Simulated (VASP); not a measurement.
Runs of VASP 6.6.1 on Zn. The structure is that of space group P6_3/mmc (No. 194), or close to it. The cells are those of the table. 

```csv
cell,gap on the mesh (eV),pressure (GPa)
"a = 2.615, b = 2.615, c = 4.865 Å, angles 90.0, 90.0, 120.0°, 2 atoms",none,4.7
"a = 2.670, b = 2.670, c = 4.966 Å, angles 90.0, 90.0, 120.0°, 2 atoms",none,-0.5
"a = 2.634, b = 2.634, c = 4.899 Å, angles 90.0, 90.0, 120.0°, 2 atoms",none,2.8
"a = 2.652, b = 2.652, c = 4.933 Å, angles 90.0, 90.0, 120.0°, 2 atoms",none,(b)
"a = 2.688, b = 2.688, c = 4.999 Å, angles 90.0, 90.0, 120.0°, 2 atoms",none,(a)
```

Alike in all rows: task single point; level PBE; potentials or basis VASP PAW PBE potentials, release 64 (Zn); no spin polarisation; k mesh 10 × 10 × 5; cutoff (eV) 500; smearing fermi-dirac 0.15 eV.

Problem. Fill in the values left out.

Solution. (a) -1.8; (b) 1.0.

Caveats: the cell stands under pressure (at least some runs).

A gap of «none» marks levels without a gap at the run's occupations.

Run times: 5 timed runs behind this (PBE single point; inputs of 2 atoms) needed 12 to 15 s of wall time each (median 14 s), on one MPI rank of Intel Xeon (Emerald Rapids) or Intel Xeon 8481C. Launch command: `mpirun -np 1 vasp_std > vasp.out`. The hosts were shared, so the times are rough.
